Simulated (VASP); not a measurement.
# Sr4Ti4H3NO12 in VASP: notebook, part 2 of 2

VASP 6.6.1. The steps go on from the part before.

### 3 Single point, LDA

File INCAR:

```
SYSTEM = Sr4Ti4H3NO12
ALGO     = Normal         ! electronic algorithm
EDIFF    = 1E-6           ! SCF threshold, eV
ENCUT    = 520            ! plane-wave cutoff, eV
ISIF     = 2              ! what is computed and relaxed
ISMEAR   = 0              ! smearing method
LASPH    = .TRUE.         ! aspherical terms in the spheres
LCHARG   = .FALSE.        ! write CHGCAR
LREAL    = Auto         
LWAVE    = .FALSE.        ! write WAVECAR
NBANDS   = 102            ! bands
NELM     = 100            ! most SCF steps
PREC     = Accurate       ! precision mode
SIGMA    = 0.05           ! smearing width, eV
```

File KPOINTS:

```
k-points
0
G
  2 2 1
  0 0 0
```

File POSCAR:

```
Sr4Ti4H3NO12
1.0
    5.5140190000      0.0000000000      0.0000000000
    0.0000000000      7.7980000000      0.0000000000
    0.0000000000      0.0000000000     17.1355140000
Sr Ti O N H
4 4 12 1 3
Direct
    0.4999999093      0.2500000000      0.0583583311
   -0.1062863585      0.2508459862      0.2610762654
    0.4999999093      0.7500000000      0.0583583311
   -0.1079987211      0.7506854322      0.2479265577
    0.0000000000      0.0000000000      0.0583583311
    0.4359769163      0.0007135163      0.2148282217
    0.0000000000      0.5000000000      0.0583583311
    0.4356794926      0.4999417799      0.2145891276
    0.3020408526      0.0005909207      0.0895016047
    0.7537420528     -0.0024565273      0.1197491362
    0.0000000000      0.2500000000      0.0583583311
    0.6439444623     -0.0050975891      0.2909924383
    0.1440811140      0.0007854578      0.2523640085
    0.4792332054      0.2501641447      0.1901079244
    0.3020841967      0.4994838420      0.0895831896
    0.7536872833      0.5024849962      0.1196594395
    0.0000000000      0.7500000000      0.0583583311
    0.6451138453      0.5066157989      0.2900945370
    0.1444663140      0.5006532444      0.2528459316
    0.4675188823      0.7504640934      0.1882898289
   -0.0897659221      0.2504047192      0.4147244139
   -0.2632502717      0.2026986407      0.4086980408
    0.0004479491      0.1740764299      0.4531244292
   -0.0990323029      0.3725913055      0.4355612560
```

Potentials or basis: VASP PAW LDA potentials, release 64 (Sr_sv, Ti_sv, O, N, H).

Launch:

```console
$ cat potpaw_LDA.64/Sr_sv/POTCAR potpaw_LDA.64/Ti_sv/POTCAR potpaw_LDA.64/O/POTCAR potpaw_LDA.64/N/POTCAR potpaw_LDA.64/H/POTCAR > POTCAR
$ mpirun -np 1 vasp_std > vasp.out
```

OUTCAR:

```text
SYSTEM = Sr4Ti4H3NO12
   EDIFF = 1E-6
   ENCUT = 520
   ISIF = 2
   ISMEAR = 0
   LASPH = .TRUE.
   LREAL = Auto
   NELM = 100
   PREC = Accurate

 ion  position               nearest neighbor table
   1  0.500  0.250  0.058-  14 2.26   9 2.29  15 2.29  16 2.63  10 2.63  11 2.76  11 2.76   8 3.33
                             6 3.33   7 3.38   5 3.38   7 3.38   5 3.38   3 3.90   3 3.90   2 4.10
   2  0.894  0.251  0.261-  19 2.39  13 2.39  18 2.47  12 2.48  14 2.59  21 2.63  22 2.70  16 3.21
                            10 3.22   8 3.28   6 3.29  14 3.45  11 3.52   8 3.65   6 3.66   4 3.90
   3  0.500  0.750  0.058-  20 2.23  15 2.30   9 2.30  16 2.60  10 2.61  17 2.76  17 2.76   8 3.33
                             6 3.34   7 3.38   5 3.38   7 3.38   5 3.38   1 3.90   1 3.90   4 3.90
   4  0.892  0.751  0.248-  13 2.40  19 2.40  18 2.45  12 2.46  20 2.55  10 3.02  16 3.03   6 3.23
                             8 3.24  17 3.30  20 3.33   6 3.62   8 3.62   5 3.83   7 3.84   3 3.90
   5  0.000  0.000  0.058-  10 1.72   9 1.75  11 1.95  17 1.95   1 3.38   3 3.38   1 3.38   3 3.38
                             4 3.83
   6  0.436  0.001  0.215-  13 1.73  12 1.74  14 2.01  20 2.01   9 2.27  10 2.39   4 3.23   2 3.29
                             1 3.33   3 3.34   4 3.62   2 3.66
   7  0.000  0.500  0.058-  16 1.72  15 1.75  11 1.95  17 1.95   1 3.38   3 3.38   1 3.38   3 3.38
                             4 3.84   2 4.02
[... 631 lines left out ...]

------------------------ aborting loop because EDIFF is reached ----------------------------------------

  FORCE on cell =-STRESS in cart. coord.  units (eV):
  Direction    XX          YY          ZZ          XY          YZ          ZX
  --------------------------------------------------------------------------------------
  -------------------------------------------------------------------------------------
  Total       12.7244812      1.4567839      1.7605645     -0.1091005     -0.2763326     -0.7127941
  in kB       27.6695464      3.1677952      3.8283700     -0.2372404     -0.6008887     -1.5499800
  external PRESSURE =      11.5552372 kB  Pullay stress =       0.0000000 kB

 VOLUME and BASIS-vectors are now :
 -----------------------------------------------------------------------------
  energy-cutoff  :      520.00
  volume of cell :      736.80
      direct lattice vectors                 reciprocal lattice vectors
     5.514019000  0.000000000  0.000000000     0.181355922  0.000000000  0.000000000
     0.000000000  7.798000000  0.000000000     0.000000000  0.128238010  0.000000000
     0.000000000  0.000000000 17.135514000     0.000000000  0.000000000  0.058358331

 POSITION                                       TOTAL-FORCE (eV/Angst)
 -----------------------------------------------------------------------------------
      2.75701      1.94950      1.00000         0.606294     -0.000077      1.188960
      4.92795      1.95610      4.47368         0.069524     -0.001170     -0.027863
      2.75701      5.84850      1.00000         0.494356      0.010189      0.944114
      4.91851      5.85385      4.24835         0.012782      0.005442      0.059189
      0.00000      0.00000      1.00000        -0.222393      0.048493      1.393975
      2.40399      0.00556      3.68119         0.077624      0.026213     -0.186959
[... 16 lines left out ...]
      0.00247      1.35745      7.76452         0.170086     -0.099964      0.018753
      4.96795      2.90547      7.46357        -0.048398      0.157847     -0.001058
 -----------------------------------------------------------------------------------
    total drift:                                0.000882      0.009666     -0.017884

  FREE ENERGIE OF THE ION-ELECTRON SYSTEM (eV)
  ---------------------------------------------------
  free  energy   TOTEN  =      -186.0053299259 eV

  energy  without entropy=     -186.0042094299  energy(sigma->0) =     -186.00476968
```

stdout:

```text
POSCAR found type information on POSCAR SrTiO N H
 POSCAR found :  5 types and      24 ions
 scaLAPACK will be used
 LDA part: xc-table for (Slater(with rela. corr.)+CA(PZ))
 , standard interpolation
 POSCAR, INCAR and KPOINTS ok, starting setup
 FFT: planning ... GRIDC
 FFT: planning ... GRID_SOFT
 FFT: planning ... GRID
 WAVECAR not read
 entering main loop
```

Wall time 15 min (1 thread of Intel Xeon Platinum 8488C (Sapphire Rapids), shared host); peak memory 0.66 GiB.

Results:

```
Free energy            : -186.0053 eV
Largest force          : 3.043 eV/Å
Band gap on the k mesh : 0.16 eV (least direct gap 0.27 eV)
```

Forces in eV/Å, atoms in the order of the input:
```
Sr   0.606  0.000  1.189
Sr   0.070 -0.001 -0.028
Sr   0.494  0.010  0.944
Sr   0.013  0.005  0.059
Ti  -0.222  0.048  1.394
Ti   0.078  0.026 -0.187
Ti  -0.218 -0.047  1.381
Ti   0.090 -0.011 -0.184
O    0.091 -0.004  0.092
O   -0.146  0.013  0.217
O   -0.349  0.004 -3.023
O    0.096  0.081  0.245
O   -0.115 -0.037  0.102
O   -0.049  0.006  0.067
O    0.085  0.006  0.099
O   -0.155 -0.010  0.215
O   -0.192 -0.002 -3.001
O    0.110 -0.054  0.257
O   -0.107  0.032  0.096
O    0.039  0.003  0.139
N   -0.406 -0.137 -0.197
H    0.065  0.008  0.106
H    0.170 -0.100  0.019
H   -0.048  0.158 -0.001
```

Levels at points of the mesh, in eV from the valence-band top:
```
           k point  band 82  band 83  band 84  band 85  band 86  band 87
(0.00, 0.00, 0.00)    -0.17    -0.14    -0.11     0.16     0.75     1.54
(0.50, 0.00, 0.00)    -0.12    -0.11    -0.08     0.90     1.10     1.33
(0.00, 0.50, 0.00)    -0.43    -0.02     0.00     0.46     0.46     2.10
(0.50, 0.50, 0.00)    -0.33    -0.10    -0.04     0.86     0.86     1.76
```

Caveat: the k points lie up to 0.57 Å⁻¹ apart; there is no dipole correction, which matters where the two faces differ.
